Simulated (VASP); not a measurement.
Write the native input for VASP 6.6.1 that does the following.

- Task: single point
- Functional: PBEsol
- Potentials or basis: VASP PAW PBE potentials, release 64 (Th, H)
- Cutoff: 500 eV
- k mesh: 10 × 10 × 10
- Occupations: gaussian, width 0.05 eV
- Spin: no spin polarisation
- Dipole correction: no
- Further INCAR settings: ALGO = Normal; EDIFF = 1e-06; NBANDS = 14

The structure of ThH lies in POSCAR:

```
ThH
1.0
    0.0000000000      2.5614575235      2.5614575235
    2.5614575235      0.0000000000      2.5614575235
    2.5614575235      2.5614575235      0.0000000000
Th H
1 1
Direct
    0.5000000000      0.5000000000      0.5000000000
    0.0000000000      0.0000000000      0.0000000000
```

One way to write it, as run:

INCAR

```
PREC     = Accurate       # precision mode
ENCUT    = 500            # plane-wave cutoff, eV
EDIFF    = 1E-6           # SCF threshold, eV
ISMEAR   = 0              # smearing method
SIGMA    = 0.05           # smearing width, eV
LREAL    = False          # projectors in reciprocal space
LASPH    = True           # aspherical terms in the spheres
NELM     = 200            # most SCF steps
ALGO     = Normal         # electronic algorithm
ISIF     = 2              # what is computed and relaxed
LWAVE    = False          # write WAVECAR
LCHARG   = True           # write CHGCAR
GGA      = PS             # functional
LELF     = True           # ELF
LVHAR    = True         
NBANDS   = 14             # bands
GGA_COMPAT= False        
LMAXMIX  = 6              # l up to which the mixer works
```

KPOINTS

```
Automatic mesh
0
Gamma
  10 10 10
```

Potentials or basis: VASP PAW PBE potentials, release 64 (Th, H).

The run is started by

```console
$ cat potpaw_PBE.64/Th/POTCAR potpaw_PBE.64/H/POTCAR > POTCAR
$ mpirun -np 1 vasp_std > vasp.out
```

It gave:

The pressure is -0.3 GPa and the band gap on the k mesh is zero (an odd number of electrons rules out a gap without spin polarisation).

Caveat: the PAW data sets were made with another functional, which shifts forces and pressure a little; spin-orbit coupling is left out, which moves the levels of the heavy elements; an odd number of electrons without spin polarisation forces a metal; a magnetic or distorted state may lie lower.

Wall time 20 s on 1 thread of AMD EPYC 7R13 Processor (Zen 3) (shared host), peak memory 0.15 GiB.
